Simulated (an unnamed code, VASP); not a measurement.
## Two plane-wave programs on CsW

File INCAR:

```
PREC     = Accurate       # precision mode
ENCUT    = 500            # plane-wave cutoff, eV
EDIFF    = 1E-7           # SCF threshold, eV
ISMEAR   = 0              # smearing method
SIGMA    = 0.1            # smearing width, eV
LREAL    = F              # projectors in reciprocal space
LASPH    = T              # aspherical terms in the spheres
NELM     = 120            # most SCF steps
ALGO     = Normal         # electronic algorithm
ISIF     = 3              # what is computed and relaxed
LWAVE    = F              # write WAVECAR
LCHARG   = F              # write CHGCAR
GGA      = PE             # functional
IBRION   = 2              # ionic algorithm
NSW      = 100            # ionic steps
EDIFFG   = -0.01          # ionic threshold
GGA_COMPAT= F            
NELMIN   = 4
```

The input KPOINTS:

```
Automatic mesh
0
Gamma
  16 16 16
```

File POSCAR:

```
CsW
1.0
    0.0000000000      3.1544410999      3.1544410999
    3.1544410999      0.0000000000      3.1544410999
    3.1544410999      3.1544410999      0.0000000000
Cs W
1 1
Direct
    0.0000000000      0.0000000000      0.0000000000
    0.7500000000      0.7500000000      0.7500000000
```

Input for the unnamed code:

```yaml
crystal:
  lattice:
    - [0.0, 3.1544410999, 3.1544410999]
    - [3.1544410999, 0.0, 3.1544410999]
    - [3.1544410999, 3.1544410999, 0.0]
  atoms:
    - { symbol: Cs, position: [0.0, 0.0, 0.0] }
    - { symbol: W, position: [0.75, 0.75, 0.75] }
basis:
  ecutwfc: 420
kpoints:
  mp_grid: { grid: [16, 16, 16] }
hamiltonian:
  xc: pbe
scf:
  occupations: { method: gaussian, width: 0.1 }
output:
  forces: true
  stress: true
  eigenvalues: true
relax:
  adjacent_minimum: "off"
  f_tol: 0.01
  max_steps: 80
  cell: { stress_tol: 0.05 }
```

Alike in both runs: task relaxation of cell and atoms; functional PBE; k mesh 16 × 16 × 16; occupations gaussian, width 0.1 eV; no spin polarisation.

```csv
,VASP,unnamed code
version,VASP 6.6.1,unnamed code
potentials or method,"VASP PAW PBE potentials, release 64 (Cs_sv, W_sv)","scalar-relativistic, plane waves, PAW"
plane-wave cutoff (eV),500,420
valence electrons in the cell,23,23
```

```tsv
	VASP	unnamed code	unnamed code less VASP
gap on the k mesh at the Fermi level, each at its own relaxed structure (eV)	none	none	-
relaxed volume (Å³/atom)	33.74	31.31	-2.434
relaxed length of the cell vector where the two differ most in proportion (Å)	4.570	4.457	-0.1126
```

A gap of «none» marks a metal or a gap that the smearing closes. One of these differences is far larger than is usual between the two programs; its cause wasn't traced.

Neither program's run includes spin-orbit coupling.

Run times:

- unnamed code: 43 s of wall time on 1 thread of an Arm Neoverse V2, started by `dft run input.yaml --threads 1 --pin off --max-ram 2048MiB --backend cpu --events-out ev --progress --plain --runs-dir out`.

Each run was timed once on a host shared with other jobs, which can slow it. The unnamed code's time covers its whole relaxation, of 3 steps. The unnamed code was a development build.
